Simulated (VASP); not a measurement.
# V (Fd-3m) in VASP: a series of runs, part 2 of 2

VASP 6.6.1.

## Step 3: Single point, revPBE (18.57 Å³/atom)

This run uses another cell than the first one, of 18.57 Å³/atom.

The input, INCAR:

```
ALGO     = Normal         # electronic algorithm
EDIFF    = 1E-6           # SCF threshold, eV
ENCUT    = 500            # plane-wave cutoff, eV
GGA      = RE             # functional
GGA_COMPAT= F            
ISIF     = 2              # what is computed and relaxed
ISMEAR   = -1             # smearing method
LASPH    = T              # aspherical terms in the spheres
LCHARG   = F              # write CHGCAR
LREAL    = F              # projectors in reciprocal space
LWAVE    = F              # write WAVECAR
NBANDS   = 20             # bands
NELM     = 120            # most SCF steps
PREC     = Accurate       # precision mode
SIGMA    = 0.1            # smearing width, eV
```

The input, KPOINTS:

```
k-points
0
Gamma
  11 11 11
```

The input, POSCAR:

```
V
1.0
    0.0000000000      2.6482279174      2.6482279174
    2.6482279174      0.0000000000      2.6482279174
    2.6482279174      2.6482279174      0.0000000000
V
2
Direct
    0.1250000000      0.1250000000      0.1250000000
    0.8750000000      0.8750000000      0.8750000000
```

Potentials or basis: VASP PAW PBE potentials, release 64 (V_sv).

Run with:

```
cat potpaw_PBE.64/V_sv/POTCAR > POTCAR
mpirun -np 1 vasp_std > vasp.out
```

OUTCAR:

```text
EDIFF = 1E-6
   ENCUT = 500
   GGA = RE
   ISIF = 2
   ISMEAR = -1
   LASPH = T
   LREAL = F
   NELM = 120
   PREC = Accurate

 ion  position               nearest neighbor table
   1  0.125  0.125  0.125-   2 2.29   2 2.29   2 2.29   2 2.29
   2  0.875  0.875  0.875-   1 2.29   1 2.29   1 2.29   1 2.29

  LATTYP: Found a face centered cubic cell.
 ALAT       =     5.2964558348

  Lattice vectors:

 A1 = (   0.0000000000,   2.6482279174,   2.6482279174)
 A2 = (   2.6482279174,   0.0000000000,   2.6482279174)
 A3 = (   2.6482279174,   2.6482279174,   0.0000000000)

Analysis of symmetry for initial positions (statically):
=====================================================================
 Subroutine PRICEL returns:
 Original cell was already a primitive cell.

 Routine SETGRP: Setting up the symmetry group for a
 face centered cubic supercell.

 Subroutine GETGRP returns: Found 48 space group operations
 (whereof 12 operations were pure point group operations)
 out of a pool of 48 trial point group operations.

The static configuration has the point symmetry D_3d.
 The point group associated with its full space group is O_h .

Analysis of symmetry for dynamics (positions and initial velocities):
=====================================================================
 Subroutine PRICEL returns:
 Original cell was already a primitive cell.

 Routine SETGRP: Setting up the symmetry group for a
 face centered cubic supercell.

 Subroutine GETGRP returns: Found 48 space group operations
 (whereof 12 operations were pure point group operations)
 out of a pool of 48 trial point group operations.

The dynamic configuration has the point symmetry D_3d.
 The point group associated with its full space group is O_h .

 Subroutine INISYM returns: Found 48 space group operations
 (whereof 12 operations are pure point group operations),
 and found     1 'primitive' translations

----------------------------------------------------------------------------------------

                                     Primitive cell

  volume of cell :      37.1446

  direct lattice vectors                    reciprocal lattice vectors
     0.000000000  2.648227917  2.648227917    -0.188805501  0.188805501  0.188805501
     2.648227917  0.000000000  2.648227917     0.188805501 -0.188805501  0.188805501
     2.648227917  2.648227917  0.000000000     0.188805501  0.188805501 -0.188805501

  length of vectors
     3.745159837  3.745159837  3.745159837     0.327020721  0.327020721  0.327020721

  position of ions in fractional coordinates (direct lattice)
     0.125000000  0.125000000  0.125000000
     0.875000000  0.875000000  0.875000000

  ion indices of the primitive-cell ions
   primitive index   ion index
                 1           1
                 2           2

----------------------------------------------------------------------------------------

 KPOINTS: k-points

Automatic generation of k-mesh.
 Grid dimensions read from file:
 generate k-points for:   11   11   11

 Generating k-lattice:

  Cartesian coordinates                     Fractional coordinates (reciprocal lattice)
    -0.017164136  0.017164136  0.017164136     0.090909091  0.000000000  0.000000000
     0.017164136 -0.017164136  0.017164136     0.000000000  0.090909091  0.000000000
     0.017164136  0.017164136 -0.017164136     0.000000000  0.000000000  0.090909091

  Length of vectors
     0.029729156  0.029729156  0.029729156

  Shift w.r.t. Gamma in fractional coordinates (k-lattice)
     0.000000000  0.000000000  0.000000000

 Subroutine IBZKPT returns following result:
 ===========================================

 Found     56 irreducible k-points:

 Following reciprocal coordinates:
            Coordinates               Weight
  0.000000  0.000000  0.000000      1.000000
  0.090909  0.000000  0.000000      8.000000
  0.181818  0.000000  0.000000      8.000000
  0.272727  0.000000  0.000000      8.000000
  0.363636  0.000000  0.000000      8.000000
  0.454545  0.000000  0.000000      8.000000
[... 16 lines left out ...]
 -0.272727  0.181818  0.000000     24.000000
 -0.181818  0.181818  0.000000     12.000000
 [... further k-points ...]
   k-points           NKPTS =     56   k-points in BZ     NKDIM =     56   number of bands    NBANDS=     20
   number of dos      NEDOS =    301   number of ions     NIONS =      2
   total plane-waves  NPLWV =  21952
   dimension x,y,z NGX =    28 NGY =   28 NGZ =   28
   dimension x,y,z NGXF=    56 NGYF=   56 NGZF=   56
   ions per type =               2
   NGX,Y,Z   is equivalent  to a cutoff of  12.43, 12.43, 12.43 a.u.
   NGXF,Y,Z  is equivalent  to a cutoff of  24.86, 24.86, 24.86 a.u.
 SYSTEM =  unknown system
   PREC   = accura    normal or accurate (medium, high low for compatibility)
   ISTART =      0    job   : 0-new  1-cont  2-samecut
   ICHARG =      2    charge: 1-file 2-atom 10-const
   ISPIN  =      1    spin polarized calculation?
   LNONCOLLINEAR =      F non collinear calculations
   LSORBIT =      F    spin-orbit coupling
   LASPH  =      T    aspherical Exc in radial PAW
   ENCUT  =  500.0 eV  36.75 Ry    6.06 a.u.   6.83  6.83  6.83*2*pi/ulx,y,z
   NELM   =    120;   NELMIN=  2; NELMDL= -5     # of ELM steps
   EDIFF  = 0.1E-05   stopping-criterion for ELM
   LREAL  =      F    real-space projection
   EDIFFG = 0.1E-04   stopping-criterion for IOM
   NSW    =      0    number of steps for IOM
   IBRION =     -1    ionic relax: 0-MD 1-quasi-New 2-CG
   NFREE  =      0    steps in history (QN), initial steepest desc. (CG)
   ISIF   =      2    stress and relaxation
   ISYM   =      2    0-nonsym 1-usesym 2-fastsym
   POTIM  = 0.5000    time-step for ionic-motion
   TEBEG  =    0.0;   TEEND  =   0.0 temperature during run
   PSTRESS=    0.0 pullay stress
   NELECT =      26.0000    total number of electrons
   NUPDOWN=      -1.0000    fix difference up-down
   EMIN   =  10.00;   EMAX   =-10.00  energy-range for DOS
   EFERMI =   0.00;   METHOD = LEGACY
   ISMEAR =    -1;   SIGMA  =   0.10  broadening in eV -4-tet -1-fermi 0-gaus
   EFERMI_NEDOS =   21; number of points for ismear=-14 and -15
   IALGO  =     38    algorithm
   IMIX   =      4    mixing-type and parameters
     AMIX     =   0.40;   BMIX     =  1.00
     AMIX_MAG =   1.60;   BMIX_MAG =  1.00
  volume/ion in A,a.u.               =      18.57       125.33
  Fermi-wavevector in a.u.,A,eV,Ry     =   1.453563  2.746836 28.747015  2.112846
  Thomas-Fermi vector in A             =   2.570815
   LORBIT       =      0    0 simple, 1 ext, 2 COOP (PROOUT), +10 PAW based schemes
   GGA     = RE    functional components
   LHFCALC =     F    Hartree Fock is set to
   AEXX    =    0.0000 exact exchange contribution
   IVDW    =     0    specifies the selected vdW correction
   LEPSILON=     F    determine dielectric tensor
   LRPA    =     F    only Hartree local field effects (RPA)
 non-spin polarized calculation
  energy-cutoff  :      500.00
  volume of cell :       37.14
 maximum number of plane-waves:       954
   NGX = 13   NGY = 13   NGZ = 13

 number of electron      26.0000015 magnetization

 Free energy of the ion-electron system (eV)
  ---------------------------------------------------
  ext. energy  EPLUGINS =         0.00000000
  ---------------------------------------------------
  free energy    TOTEN  =       -12.53400522 eV

  energy without entropy =      -12.36637894  energy(sigma->0) =      -12.45019208

 E-fermi :   6.3197     XC(G=0): -10.8054

 val. band max:        6.3032785996   @ k =   0.3636   0.0909   0.0000
 cond. band min:       6.3272548435   @ k =  -0.2727   0.3636   0.0909
 fundamental gap:      0.0239762439
 Fermi energy:         6.3196513567

 k-point     1 :       0.0000    0.0000    0.0000
  band No.  band energies     occupation
      1     -57.4750      2.00000
      2     -56.8576      2.00000
      3     -31.4812      2.00000
      4     -31.4812      2.00000
      5     -31.4812      2.00000
      6     -30.6356      2.00000
[... 12 lines left out ...]
     19      10.0755      0.00000
     20      19.4037      0.00000
[... 507 lines left out ...]
 k-point    24 :      -0.1818    0.1818    0.0000
  band No.  band energies     occupation
      1     -57.3862      2.00000
      2     -56.9494      2.00000
      3     -31.6112      2.00000
      4     -31.5420      2.00000
      5     -31.4249      2.00000
      6     -30.6979      2.00000
[... 12 lines left out ...]
     19      10.2338      0.00000
     20      14.2147      0.00000

 [... further k-points ...]

------------------------ aborting loop because EDIFF is reached ----------------------------------------

  FORCE on cell =-STRESS in cart. coord.  units (eV):
  Direction    XX          YY          ZZ          XY          YZ          ZX
  --------------------------------------------------------------------------------------
  -------------------------------------------------------------------------------------
  Total        0.6738845      0.6738845      0.6738845      0.0000000      0.0000000      0.0000000
  in kB       29.0669828     29.0669828     29.0669828      0.0000000      0.0000000      0.0000000
  external PRESSURE =      29.0669828 kB  Pullay stress =       0.0000000 kB

 VOLUME and BASIS-vectors are now :
 -----------------------------------------------------------------------------
  energy-cutoff  :      500.00
  volume of cell :       37.14
      direct lattice vectors                 reciprocal lattice vectors
     0.000000000  2.648227917  2.648227917    -0.188805501  0.188805501  0.188805501
     2.648227917  0.000000000  2.648227917     0.188805501 -0.188805501  0.188805501
     2.648227917  2.648227917  0.000000000     0.188805501  0.188805501 -0.188805501

 POSITION                                       TOTAL-FORCE (eV/Angst)
 -----------------------------------------------------------------------------------
      0.66206      0.66206      0.66206        -0.000000     -0.000000     -0.000000
      4.63440      4.63440      4.63440         0.000000      0.000000      0.000000
 -----------------------------------------------------------------------------------
    total drift:                                0.000000      0.000000     -0.000000

  FREE ENERGIE OF THE ION-ELECTRON SYSTEM (eV)
  ---------------------------------------------------
  free  energy   TOTEN  =       -12.5340052240 eV

  energy  without entropy=      -12.3663789450  energy(sigma->0) =      -12.45019208
```

It took 20 s on 1 thread of Intel Xeon 8481C, shared host; peak memory 0.17 GiB.

What came out:

| Item | Value |
| --- | --- |
| Free energy | -12.5340 eV |
| Pressure | 2.9 GPa |
| Band gap on the k mesh | zero (bands 13 and 14 overlap by 0.77 eV) |

Caveat: the PAW data sets were made with another functional, which shifts forces and pressure a little.

The gap in the log of VASP goes by the Fermi energy; the results here count the filled bands.